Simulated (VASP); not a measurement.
Input of a VASP 6.6.1 run:

Contents of INCAR:

```
ALGO = Fast
EDIFF = 1E-6
ENCUT = 520
GGA = PE
ISIF = 2
ISMEAR = 0
LASPH = True
LCHARG = False
LREAL = False
LWAVE = False
NBANDS = 18
NELM = 100
PREC = Accurate
SIGMA = 0.15
```

Contents of KPOINTS:

```
k-points
0
Gamma
  16 16 16
```

Contents of POSCAR:

```
ZnCu
1.0
    3.0881424128      0.6585747955      0.6585747955
    0.6585747955      3.0881424128      0.6585747955
    0.6585747955      0.6585747955      3.0881424128
Zn Cu
1 1
Direct
    0.5000000000      0.5000000000      0.5000000000
    0.0000000000      0.0000000000      0.0000000000
```

Potentials or basis: VASP PAW PBE potentials, release 64 (Zn, Cu).

Launch:

```bash
$ cat potpaw_PBE.64/Zn/POTCAR potpaw_PBE.64/Cu/POTCAR > POTCAR
$ mpirun -np 1 vasp_std > vasp.out
```

Problem. Predict the band gap on the k mesh.

Solution. Zero (an odd number of electrons rules out a gap without spin polarisation).

Problem. Estimate the pressure.

Solution. 19.0 GPa.

Stress tensor (GPa, compression positive):
```
18.98 -2.38 -2.38
-2.38 18.98 -2.38
-2.38 -2.38 18.98
```

Caveat: the cell stands under pressure.

Cost: the PBE single point behind this (2 atoms in its input) needed 65 s on one MPI rank of Intel Xeon 6975P-C (Granite Rapids). The host was shared with other jobs.
